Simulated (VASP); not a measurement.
# Ti36H (a cell with a defect) in VASP: notebook

The runs below take Ti36H (a cell with a defect) through single point, with PBE.

Program: VASP 6.6.1. These are calculated values, not measurements. Logs are shortened: lines on timing, memory, paths and dates and some standing lists are left out, and cuts for length are marked.

## Step 1: The cell of the first run

The cell holds a defect, 37 atoms: a = 8.818 Å, b = 8.818 Å, c = 9.297 Å, α = 90.00°, β = 90.00°, γ = 120.00°.

## Step 2: Single point, PBE

Input file INCAR:

```
SYSTEM = Ti36H
PREC = Accurate ; ENCUT = 520
EDIFF = 1E-6 ; ISMEAR = 1
SIGMA = 0.1 ; LREAL = Auto
LASPH = .True. ; NELM = 60
ALGO = Normal ; ISIF = 2
LWAVE = .False. ; LCHARG = .False.
GGA = PE ; NBANDS = 240
LUSENCCL = .False.
```

Input file KPOINTS:

```
regular mesh
0
Gamma
  2 2 2
  0 0 0
```

Input file POSCAR:

```
Ti36H
1.0
    8.8180724721      0.0000000883      0.0000000000
   -4.4090363125      7.6366747291      0.0000000000
    0.0000000000      0.0000000000      9.2970418600
Ti H
36 1
Direct
    0.1118150098      0.2214868335      0.1254752635
    0.2175185340      0.1016437816      0.3750100818
    0.1074144829      0.2186594320      0.6255478360
    0.2229039206      0.1100459854      0.8757699404
    0.1108675505      0.5547054713      0.1245689447
    0.2209390220      0.4461194895      0.3752271196
    0.1095621816      0.5540098547      0.6258376086
    0.2223505656      0.4434778157      0.8753126359
    0.1110797253      0.8857077673      0.1238095714
    0.2222241142      0.7764336202      0.3742187656
    0.1101141377      0.8851644295      0.6269364547
    0.2230493496      0.7758226476      0.8737783342
    0.4446038101      0.2231951982      0.1262583119
    0.5570677135      0.1104343614      0.3741562976
    0.4460369443      0.2187789923      0.6247004822
    0.5557139596      0.1116678364      0.8767632817
    0.4450517595      0.5558305004      0.1249877270
    0.5603966383      0.4482674523      0.3761218573
    0.4484418822      0.5644205633      0.6259867419
    0.5546117281      0.4434458025      0.8747768730
    0.4440480022      0.8888547544      0.1260297606
    0.5572116779      0.7805541878      0.3738223283
    0.4465502528      0.8899666822      0.6270852495
    0.5582323554      0.7803665857      0.8770022297
    0.7782677154      0.2217564243      0.1259571319
    0.8882709037      0.1116095932      0.3748861041
    0.7774671144      0.2212777730      0.6276281445
    0.8890821118      0.1109162858      0.8763806520
    0.7771882633      0.5546411580      0.1242165880
    0.8884094747      0.4446160483      0.3734079233
    0.7796052938      0.5555894210      0.6268111333
    0.8892807492      0.4443043901      0.8749324779
    0.7796840822      0.8895755433      0.1272546770
    0.8899563309      0.7763832317      0.3739867690
    0.7783425721      0.8891803709      0.6266634242
    0.8884816148      0.7774186058      0.8749179189
    0.3334603190      0.3326254929      0.5004791294
```

Potentials or basis: VASP PAW PBE potentials, release 64 (Ti_sv, H).

Started as:

```bash
> cat potpaw_PBE.64/Ti_sv/POTCAR potpaw_PBE.64/H/POTCAR > POTCAR
> mpirun -np 1 vasp_std > vasp.out
```

OUTCAR:

```text
SYSTEM = Ti36H
   PREC = Accurate
   ENCUT = 520
   EDIFF = 1E-6
   ISMEAR = 1
   LREAL = Auto
   LASPH = .True.
   NELM = 60
   ISIF = 2
   GGA = PE

 ion  position               nearest neighbor table
   1  0.112  0.221  0.125-  28 2.87   4 2.88   8 2.88  26 2.88   6 2.89   2 2.89
   2  0.218  0.102  0.375-   9 2.86  11 2.87  34 2.88  10 2.89   1 2.89  13 2.89   3 2.90  15 2.90

   3  0.107  0.219  0.626-  28 2.87  26 2.87   8 2.89   4 2.89  35 2.90   6 2.90   2 2.90
   4  0.223  0.110  0.876-   9 2.87   1 2.88  13 2.88  11 2.88   3 2.89  15 2.89
   5  0.111  0.555  0.125-   6 2.87  30 2.87  32 2.87  10 2.87   8 2.87  12 2.88   9 2.92
   6  0.221  0.446  0.375-   5 2.87   7 2.87   1 2.89  17 2.89   3 2.90  10 2.91  19 2.91
   7  0.110  0.554  0.626-  12 2.86  32 2.86   6 2.87   8 2.88  10 2.89  30 2.89  31 2.92  11 2.92
[... 37 lines left out ...]
  32  0.889  0.444  0.875-  31 2.86  27 2.86   7 2.86   5 2.87  29 2.87  25 2.89
  33  0.780  0.890  0.127-  22 2.85  34 2.86  26 2.86  24 2.88  28 2.88  36 2.89
  34  0.890  0.776  0.374-  33 2.86  29 2.87   9 2.87   2 2.88  11 2.89  31 2.89  18 2.90  35 2.91
                            30 2.92
  35  0.778  0.889  0.627-  36 2.86  24 2.87  28 2.87  19 2.89  26 2.89  22 2.89   3 2.90  34 2.91

  36  0.888  0.777  0.875-  11 2.86  31 2.86  35 2.86   9 2.87  29 2.88  33 2.89
  37  0.333  0.333  0.500-

  LATTYP: Found a hexagonal cell.
 ALAT       =     8.8180724721
 C/A-ratio  =     1.0543167897

  Lattice vectors:

 A1 = (   8.8180724721,   0.0000000883,   0.0000000000)
 A2 = (  -4.4090363125,   7.6366747291,   0.0000000000)
 A3 = (   0.0000000000,   0.0000000000,   9.2970418600)

Analysis of symmetry for initial positions (statically):
=====================================================================
 Subroutine PRICEL returns:
 Original cell was already a primitive cell.

 Routine SETGRP: Setting up the symmetry group for a
 hexagonal supercell.

 Subroutine GETGRP returns: Found  1 space group operations
 (whereof  1 operations were pure point group operations)
 out of a pool of 24 trial point group operations.

The static configuration has the point symmetry C_1 .

Analysis of symmetry for dynamics (positions and initial velocities):
=====================================================================
 Subroutine PRICEL returns:
 Original cell was already a primitive cell.

 Routine SETGRP: Setting up the symmetry group for a
 hexagonal supercell.

 Subroutine GETGRP returns: Found  1 space group operations
 (whereof  1 operations were pure point group operations)
[... 161 lines left out ...]
   ISIF   =      2    stress and relaxation
   ISYM   =      2    0-nonsym 1-usesym 2-fastsym
   POTIM  = 0.5000    time-step for ionic-motion
   TEBEG  =    0.0;   TEEND  =   0.0 temperature during run
   PSTRESS=    0.0 pullay stress
   NELECT =     433.0000    total number of electrons
   NUPDOWN=      -1.0000    fix difference up-down
   EMIN   =  10.00;   EMAX   =-10.00  energy-range for DOS
   EFERMI =   0.00;   METHOD = LEGACY
   ISMEAR =     1;   SIGMA  =   0.10  broadening in eV -4-tet -1-fermi 0-gaus
   EFERMI_NEDOS =   21; number of points for ismear=-14 and -15
   IALGO  =     38    algorithm
   IMIX   =      4    mixing-type and parameters
     AMIX     =   0.40;   BMIX     =  1.00
     AMIX_MAG =   1.60;   BMIX_MAG =  1.00
  volume/ion in A,a.u.               =      16.92       114.19
  Fermi-wavevector in a.u.,A,eV,Ry     =   1.447760  2.735870 28.517931  2.096009
  Thomas-Fermi vector in A             =   2.565678
   LORBIT       =      0    0 simple, 1 ext, 2 COOP (PROOUT), +10 PAW based schemes
   GGA     = PE    functional components
   LHFCALC =     F    Hartree Fock is set to
   AEXX    =    0.0000 exact exchange contribution
   IVDW    =     0    specifies the selected vdW correction
   LEPSILON=     F    determine dielectric tensor
   LRPA    =     F    only Hartree local field effects (RPA)
 non-spin polarized calculation
 Methfessel and Paxton  Order N= 1 SIGMA  =   0.10
  energy-cutoff  :      520.00
  volume of cell :      626.07
 maximum number of plane-waves:     16954
 NGX is ok and might be reduce to    70

 number of electron     433.0000053 magnetization

 Free energy of the ion-electron system (eV)
  ---------------------------------------------------
  ext. energy  EPLUGINS =         0.00000000
  ---------------------------------------------------
  free energy    TOTEN  =      -285.57881908 eV

  energy without entropy =     -285.57416113  energy(sigma->0) =     -285.57726643

 E-fermi :   8.4217     XC(G=0): -11.5089

 val. band max:        8.4138219078   @ k =   0.0000   0.5000   0.5000
 cond. band min:       8.4218486224   @ k =   0.0000   0.5000   0.0000
 fundamental gap:      0.0080267146
 Fermi energy:         8.4217372715

 k-point     1 :       0.0000    0.0000    0.0000
  band No.  band energies     occupation
      1     -48.5036      2.00000
      2     -48.4391      2.00000
      3     -48.4365      2.00000
      4     -48.4325      2.00000
      5     -48.4281      2.00000
      6     -48.4248      2.00000
[... 1837 lines left out ...]
    227       8.6976     -0.00067
    228       8.7090     -0.00037
 [bands above 228 left out]

------------------------ aborting loop because EDIFF is reached ----------------------------------------

  FORCE on cell =-STRESS in cart. coord.  units (eV):
  Direction    XX          YY          ZZ          XY          YZ          ZX
  --------------------------------------------------------------------------------------
  -------------------------------------------------------------------------------------
  Total       -1.1240406     -0.7630729      2.1553275      0.0058327      0.1022838     -0.0235394
  in kB       -2.8765361     -1.9527823      5.5157061      0.0149265      0.2617547     -0.0602398
  external PRESSURE =       0.2287959 kB  Pullay stress =       0.0000000 kB

 VOLUME and BASIS-vectors are now :
 -----------------------------------------------------------------------------
  energy-cutoff  :      520.00
  volume of cell :      626.07
      direct lattice vectors                 reciprocal lattice vectors
     8.818072472  0.000000088  0.000000000     0.113403467  0.065473524 -0.000000000
    -4.409036312  7.636674729  0.000000000    -0.000000001  0.130947046  0.000000000
     0.000000000  0.000000000  9.297041860     0.000000000 -0.000000000  0.107561095

 POSITION                                       TOTAL-FORCE (eV/Angst)
 -----------------------------------------------------------------------------------
      0.00945      1.69142      1.16655        -0.005547      0.009536      0.010341
      1.46994      0.77622      3.48648         0.005392      0.008855     -0.014877
     -0.01689      1.66983      5.81574        -0.017131     -0.001024      0.021994
      1.48039      0.84039      8.14207         0.010612      0.008878     -0.015750
     -1.46808      4.23611      1.15812         0.009563      0.004515      0.014775
     -0.01870      3.40687      3.48850        -0.022195     -0.005373     -0.009819
[... 29 lines left out ...]
      4.40703      5.93689      8.13415        -0.001382     -0.006583     -0.009717
      1.47392      2.54015      4.65298        -0.000787      0.005433     -0.002520
 -----------------------------------------------------------------------------------
    total drift:                               -0.043478      0.000975      0.003082

  FREE ENERGIE OF THE ION-ELECTRON SYSTEM (eV)
  ---------------------------------------------------
  free  energy   TOTEN  =      -285.5788190845 eV

  energy  without entropy=     -285.5741611331  energy(sigma->0) =     -285.57726643
```

stdout:

```text
Offloading initialized ...    1 GPUs detected
 POSCAR found type information on POSCAR TiH
 POSCAR found :  2 types and      37 ions
 scaLAPACK will be used selectively (only on CPU)
 LDA part: xc-table for (Slater+PW92), standard interpolation
 POSCAR, INCAR and KPOINTS ok, starting setup
 FFT: planning ... GRIDC
 FFT: planning ... GRID_SOFT
 FFT: planning ... GRID
 WAVECAR not read
 entering main loop
```

Run time: 6.6 min. Hardware: 1 × NVIDIA H100 80GB with 1 thread of AMD EPYC 7R13 (Zen 3), shared host; peak memory 2 GiB.

Results:

```
Free energy            : -285.5788 eV
Pressure               : 0.0 GPa
Largest force          : 0.028 eV/Å
Band gap on the k mesh : zero (an odd number of electrons rules out a gap without spin polarisation)
```

Forces on the atoms (eV/Å):
```
Ti  -0.006  0.010  0.010
Ti   0.005  0.009 -0.015
Ti  -0.017 -0.001  0.022
Ti   0.011  0.009 -0.016
Ti   0.010  0.005  0.015
Ti  -0.022 -0.005 -0.010
Ti   0.004  0.006  0.012
Ti   0.009  0.006 -0.011
Ti   0.008  0.004  0.011
Ti  -0.018 -0.007 -0.019
Ti  -0.006  0.003  0.013
Ti  -0.015 -0.011 -0.013
Ti  -0.001  0.005  0.005
Ti   0.000  0.004 -0.009
Ti   0.016 -0.012  0.014
Ti  -0.001  0.004 -0.023
Ti   0.001 -0.008  0.009
Ti   0.019 -0.007 -0.014
Ti  -0.004 -0.024  0.004
Ti  -0.002  0.005 -0.009
Ti  -0.003  0.001  0.005
Ti  -0.003  0.000  0.001
Ti   0.002  0.001  0.015
Ti   0.001  0.004 -0.005
Ti   0.005 -0.001  0.014
Ti  -0.003  0.003 -0.012
Ti  -0.007 -0.001  0.011
Ti   0.002 -0.012 -0.007
Ti   0.003  0.014  0.009
Ti   0.007 -0.005 -0.008
Ti   0.007  0.000  0.017
Ti   0.008  0.000 -0.017
Ti  -0.004  0.005  0.010
Ti  -0.002 -0.001 -0.010
Ti   0.000 -0.003  0.009
Ti  -0.001 -0.007 -0.010
H   -0.001  0.005 -0.003
```

Stress tensor (GPa, compression positive):
```
-0.29  0.00 -0.01
 0.00 -0.20  0.03
-0.01  0.03  0.55
```

Levels at points of the mesh, in eV from the Fermi level:
```tsv
k point	band 215	band 216	band 217	band 218	band 219	band 220
(0.00, 0.00, 0.00)	-0.29	-0.29	-0.04	0.04	0.12	0.13
(0.50, 0.00, 0.00)	-0.13	-0.11	-0.03	-0.02	0.03	0.06
(0.00, 0.50, 0.00)	-0.13	-0.09	-0.02	0.00	0.03	0.06
(0.50, 0.50, 0.00)	-0.13	-0.11	-0.03	-0.02	0.03	0.06
(0.00, 0.00, 0.50)	-0.06	-0.06	-0.05	-0.04	-0.04	-0.03
(0.50, 0.00, 0.50)	0.02	0.02	0.08	0.09	0.11	0.12
(0.00, 0.50, 0.50)	0.02	0.02	0.07	0.10	0.10	0.12
(0.50, 0.50, 0.50)	0.02	0.02	0.08	0.09	0.11	0.12
```

Caveat: the k points lie up to 0.41 Å⁻¹ apart, too coarse for converged energies and pressures of a metal.

## Step 3: Single point, PBE

Input file INCAR:

```
  PREC = Accurate
  ENCUT = 520
  EDIFF = 1E-7
  ISMEAR = 1
  SIGMA = 0.1
  LREAL = Auto
  LASPH = True
  NELM = 100
  ALGO = Normal
  ISIF = 2
  LWAVE = False
  LCHARG = True
  GGA = PE
  LELF = True
  LVHAR = True
  NBANDS = 240
  LUSENCCL = False
```

Input file KPOINTS:

```
regular mesh
0
Gamma
  2 2 2
```

Input file POSCAR:

```
Ti36H
1.0
    8.8180724700      0.0000000900      0.0000000000
   -4.4090363100      7.6366747300      0.0000000000
    0.0000000000      0.0000000000      9.2970418600
Ti H
36 1
Direct
    0.1052309580      0.2189176547      0.1249907641
    0.2181531161      0.1036134565      0.3748188814
    0.1123314041      0.2222399772      0.6251195636
    0.2228444981      0.1110897280      0.8754733851
    0.1104047106      0.5563142751      0.1242782402
    0.2199104132      0.4466302894      0.3746110586
    0.1101565665      0.5544900862      0.6256557162
    0.2221395898      0.4441372860      0.8750876151
    0.1104757667      0.8859109979      0.1236474363
    0.2216161197      0.7772041326      0.3769071357
    0.1105398640      0.8877662656      0.6265515355
    0.2224306009      0.7766329296      0.8752235335
    0.4474984634      0.2199819464      0.1257006242
    0.5565825529      0.1099022673      0.3759263302
    0.4437150704      0.2215870121      0.6244405094
    0.5554152558      0.1109165974      0.8739421808
    0.4479254644      0.5616219300      0.1246729779
    0.5611611795      0.4478148807      0.3753754824
    0.4440958184      0.5557226745      0.6251205339
    0.5546502538      0.4434361232      0.8745405653
    0.4449359427      0.8891177886      0.1231145677
    0.5563600923      0.7796557809      0.3757478196
    0.4447690157      0.8887850141      0.6241797311
    0.5569249652      0.7789663683      0.8738347902
    0.7775052994      0.2207604999      0.1233529066
    0.8874648495      0.1108599661      0.3767259455
    0.7775864761      0.2225659932      0.6245635525
    0.8881753875      0.1102459022      0.8734116753
    0.7788781250      0.5559055596      0.1237253424
    0.8885242983      0.4447849160      0.3763407188
    0.7787793391      0.5556843479      0.6265218383
    0.8890875939      0.4440696242      0.8761416488
    0.7781647726      0.8899553838      0.1239733368
    0.8896637347      0.7767329016      0.3763720276
    0.7780015835      0.8881097811      0.6237317905
    0.8884112564      0.7777940349      0.8759528313
    0.3334515216      0.3332766739      0.2499059477
```

Potentials or basis: VASP PAW PBE potentials, release 64 (Ti_sv, H).

Started as:

```bash
> cat potpaw_PBE.64/Ti_sv/POTCAR potpaw_PBE.64/H/POTCAR > POTCAR
> mpirun -np 1 vasp_std > vasp.out
```

It took 8.8 min on 1 × NVIDIA H100 80GB with 1 thread of AMD EPYC 7R13 (Zen 3), shared host; peak memory 2 GiB.

Results (log left out):

```
Free energy            : -285.5792 eV
Pressure               : 0.0 GPa
Largest force          : 0.022 eV/Å
Band gap on the k mesh : zero (an odd number of electrons rules out a gap without spin polarisation)
```

Forces on the atoms (eV/Å):
```
Ti  -0.007 -0.009 -0.017
Ti   0.002  0.008  0.010
Ti  -0.002  0.006 -0.004
Ti   0.005  0.010  0.003
Ti   0.003  0.005 -0.018
Ti  -0.011  0.000  0.014
Ti   0.002  0.005 -0.010
Ti   0.003 -0.007  0.014
Ti   0.005  0.006 -0.012
Ti   0.001  0.000  0.011
Ti   0.011  0.001 -0.010
Ti  -0.015  0.009  0.012
Ti   0.004 -0.013 -0.016
Ti   0.002  0.008  0.009
Ti  -0.002 -0.006 -0.004
Ti  -0.001 -0.003  0.016
Ti   0.000  0.000 -0.014
Ti   0.010 -0.002  0.009
Ti   0.009  0.000 -0.007
Ti   0.000  0.003  0.015
Ti   0.003 -0.002 -0.005
Ti  -0.006  0.003  0.008
Ti  -0.002 -0.004 -0.014
Ti  -0.005  0.010  0.013
Ti  -0.005 -0.008 -0.009
Ti  -0.006  0.004  0.002
Ti   0.005  0.003 -0.015
Ti   0.008  0.005  0.011
Ti   0.006  0.003 -0.008
Ti  -0.002 -0.005  0.011
Ti   0.010  0.002 -0.015
Ti  -0.004 -0.005  0.016
Ti  -0.004 -0.008 -0.013
Ti  -0.006 -0.008  0.012
Ti  -0.008  0.000 -0.013
Ti  -0.002 -0.005  0.015
H    0.000 -0.003  0.003
```

Stress tensor (GPa, compression positive):
```
-0.29  0.00  0.00
 0.00 -0.24 -0.01
 0.00 -0.01  0.55
```

Levels at points of the mesh, in eV from the Fermi level:
```tsv
k point	band 214	band 215	band 216	band 217	band 218	band 219	band 220	band 221
(0.00, 0.00, 0.00)	-0.30	-0.29	-0.29	-0.03	0.04	0.12	0.13	0.17
(0.50, 0.00, 0.00)	-0.34	-0.13	-0.10	-0.02	-0.01	0.02	0.06	0.06
(0.00, 0.50, 0.00)	-0.34	-0.13	-0.10	-0.02	-0.01	0.03	0.06	0.06
(0.50, 0.50, 0.00)	-0.34	-0.13	-0.11	-0.02	-0.02	0.02	0.06	0.06
(0.00, 0.00, 0.50)	-0.10	-0.06	-0.06	-0.05	-0.04	-0.04	-0.03	-0.02
(0.50, 0.00, 0.50)	-0.01	0.02	0.02	0.08	0.10	0.11	0.12	0.13
(0.00, 0.50, 0.50)	-0.01	0.02	0.02	0.07	0.09	0.11	0.13	0.13
(0.50, 0.50, 0.50)	-0.01	0.02	0.02	0.08	0.09	0.11	0.12	0.14
```

Caveat: the k points lie up to 0.41 Å⁻¹ apart, too coarse for converged energies and pressures of a metal.

(Part 1 of 2 ends here.)

The gap in the log of VASP goes by the Fermi energy; the results here count the filled bands.